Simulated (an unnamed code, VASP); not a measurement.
## One calculation of H, two programs

Contents of INCAR:

```
SYSTEM = H
ALGO = Normal ; EDIFF = 1E-7
ENCUT = 520 ; GGA = PE
ISIF = 2 ; ISMEAR = 0
ISPIN = 2 ; LASPH = .True.
LCHARG = .True. ; LELF = .True.
LORBIT = 11 ; LREAL = .False.
LVHAR = .True. ; LWAVE = .False.
MAGMOM = 1.05 1.05 ; NBANDS = 12
NELM = 150 ; PREC = Accurate
SIGMA = 0.05
```

The input KPOINTS:

```
k-points
0
Gamma
  6 6 6
  0 0 0
```

Contents of POSCAR:

```
H
1.0
    5.4326000000      0.0000000000      0.0000000000
   -2.7163000000      4.7047696086      0.0000000000
    0.0000000000      0.0000000000      4.2805878382
H
2
Direct
    0.3333333333      0.6666666667      0.2500000000
    0.6666666667      0.3333333333      0.7500000000
```

Input for the unnamed code:

```yaml
crystal:
  lattice:
    - [5.4326, 0.0, 0.0]
    - [-2.7163, 4.7047696086, 0.0]
    - [0.0, 0.0, 4.2805878382]
  atoms:
    - { symbol: H, position: [0.3333333333, 0.6666666667, 0.25], spin: 1.05 }
    - { symbol: H, position: [0.6666666667, 0.3333333333, 0.75], spin: 1.05 }
basis:
  ecutwfc: 520.0
kpoints:
  mp_grid: { grid: [6, 6, 6] }
hamiltonian:
  xc: pbe
scf:
  occupations: { method: gaussian, width: 0.05 }
output:
  forces: true
  stress: true
  eigenvalues: true
  populations: true
magnetization:
  spin_polarized: true
```

Alike in both runs: task single point; functional PBE; k mesh 6 × 6 × 6; occupations gaussian, width 0.05 eV; collinear spin.

|  | VASP | unnamed code |
| --- | --- | --- |
| version | VASP 6.6.1 | unnamed code |
| potentials or method | VASP PAW PBE potentials, release 64 (H) | scalar-relativistic, plane waves, PAW |
| plane-wave cutoff (eV) | 520 | 520 |
| valence electrons in the cell | 2 | 2 |

```csv
,VASP,unnamed code,unnamed code less VASP
gap on the k mesh at the Fermi level (eV),6.77,6.77,+0.001
least direct gap on the mesh (eV),7.24,7.24,+0.001
pressure (GPa),0.0,0.0,+0.03
net moment per atom (μB),1.00,1.00,0.000
size of the moment on the site where the two differ most (μB),0.38,0.95,+0.569
```

Site moments also hang on the region over which each program counts them. The unnamed code's warnings: nearly empty spin channel levels not settled, published levels not confirmed.

Run times:

|  | unnamed code | VASP |
| --- | --- | --- |
| wall time | 16 s | not given |
| run on | 1 thread | 1 core |
| processor | Arm Neoverse V1 | Intel Xeon 6975P-C (Granite Rapids) |
| launch command | `dft run input.yaml --threads 1 --pin off --max-ram 2048MiB --backend cpu --events-out ev --progress --plain --runs-dir out` | `mpirun -np 1 vasp_std > vasp.out` |

Each run was timed once on a host shared with other jobs, which can slow it. A time includes anything else that the run computed. The unnamed code was a development build.
